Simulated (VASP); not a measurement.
Wanted: the native input for a VASP 6.6.1 run.

| Item | Value |
| --- | --- |
| Task | single point |
| Functional | PBE |
| Potentials or basis | VASP PAW PBE potentials, release 64 (Mn_pv, O) |
| Cutoff | 520 eV |
| k mesh | 23 × 23 × 23 |
| Occupations | fermi-dirac, width 0.0612256 eV |
| Spin | no spin polarisation |
| Dipole correction | no |
| Further INCAR settings | ALGO = Normal; EDIFF = 1e-06; NBANDS = 16 |

The structure of MnO (rock salt type) lies in POSCAR:

```
MnO
1.0
    0.0000000000      2.0660625431      2.0660625431
    2.0660625431      0.0000000000      2.0660625431
    2.0660625431      2.0660625431      0.0000000000
Mn O
1 1
Direct
    0.0000000000      0.0000000000      0.0000000000
    0.5000000000      0.5000000000      0.5000000000
```

These files were run (other wordings do the same):

INCAR

```
SYSTEM = MnO
ALGO = Normal
EDIFF = 1E-6
ENCUT = 520
GGA = PE
ISIF = 2
ISMEAR = -1
LASPH = .True.
LCHARG = .True.
LELF = .True.
LREAL = .False.
LVHAR = .True.
LWAVE = .False.
NBANDS = 16
NELM = 80
PREC = Accurate
SIGMA = 0.06122561905347299
```

KPOINTS

```
k-points
0
Gamma
  23 23 23
  0 0 0
```

Potentials or basis: VASP PAW PBE potentials, release 64 (Mn_pv, O).

The run is started by

```bash
$ cat potpaw_PBE.64/Mn_pv/POTCAR potpaw_PBE.64/O/POTCAR > POTCAR
$ mpirun -np 1 vasp_std > vasp.out
```

Results of the run:

The pressure is -3.8 GPa and the band gap on the k mesh is zero (an odd number of electrons rules out a gap without spin polarisation).

Caveat: the cell stands under tension; an odd number of electrons without spin polarisation forces a metal; a magnetic or distorted state may lie lower; the run has no spin polarisation; semilocal functionals often make such compounds metallic where correlation or magnetic order opens a gap, which also shifts bond lengths.

Run time: 2.8 min on 1 thread of Intel Xeon 8259CL, with other jobs on the host, peak memory 0.23 GiB.
